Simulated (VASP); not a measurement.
Set up this calculation in VASP 6.6.1, as the native input.

- Task: single point
- Functional: PBE
- Potentials or basis: VASP PAW PBE potentials, release 64 (Yb, H)
- Cutoff: 600 eV
- k mesh: 7 × 7 × 7
- Occupations: methfessel-paxton, width 0.05 eV
- Spin: collinear spin, ferromagnetic start
- Starting moments: [1.0, 0.0, 0.0, 0.0] μB
- Dipole correction: no
- Further INCAR settings: ALGO = Normal; EDIFF = 1e-06; NBANDS = 26

The structure of YbH3 lies in POSCAR:

```
YbH3
1.0
    0.0000000000      2.6049710000      2.6049710000
    2.6049710000      0.0000000000      2.6049710000
    2.6049710000      2.6049710000      0.0000000000
Yb H
1 3
Direct
    0.0000000000      0.0000000000      0.0000000000
    0.5000000000      0.5000000000      0.5000000000
    0.2500000000      0.2500000000      0.2500000000
    0.7500000000      0.7500000000      0.7500000000
```

One way to write it, as run:

INCAR

```
SYSTEM = YbH3
  ALGO = Normal
  EDIFF = 1E-6
  ENCUT = 600
  GGA = PE
  GGA_COMPAT = .False.
  ISIF = 2
  ISMEAR = 1
  ISPIN = 2
  LASPH = .True.
  LCHARG = .False.
  LMAXMIX = 6
  LORBIT = 11
  LREAL = .False.
  LWAVE = .False.
  MAGMOM = 1 0 0 0
  NBANDS = 26
  NELM = 200
  PREC = Accurate
  SIGMA = 0.05
```

KPOINTS

```
k-points
0
Gamma
  7 7 7
  0 0 0
```

Potentials or basis: VASP PAW PBE potentials, release 64 (Yb, H).

The run is started by

```console
$ cat potpaw_PBE.64/Yb/POTCAR potpaw_PBE.64/H/POTCAR > POTCAR
$ mpirun -np 1 vasp_std > vasp.out
```

Results of the run:

| Property | Result |
| --- | --- |
| Pressure | -5.7 GPa |
| Net moment | 0.07 μB per cell |
| Site moments | Yb +0.07; H +0.00 μB |
| Valence electrons inside the program's atomic spheres | Yb 22.05; H 0.46, 0.55 (each value once) |

Caveat: the cell stands under tension.

Run time: 89 s on 1 thread of Intel Xeon 8481C, with other jobs on the host, peak memory 0.22 GiB.
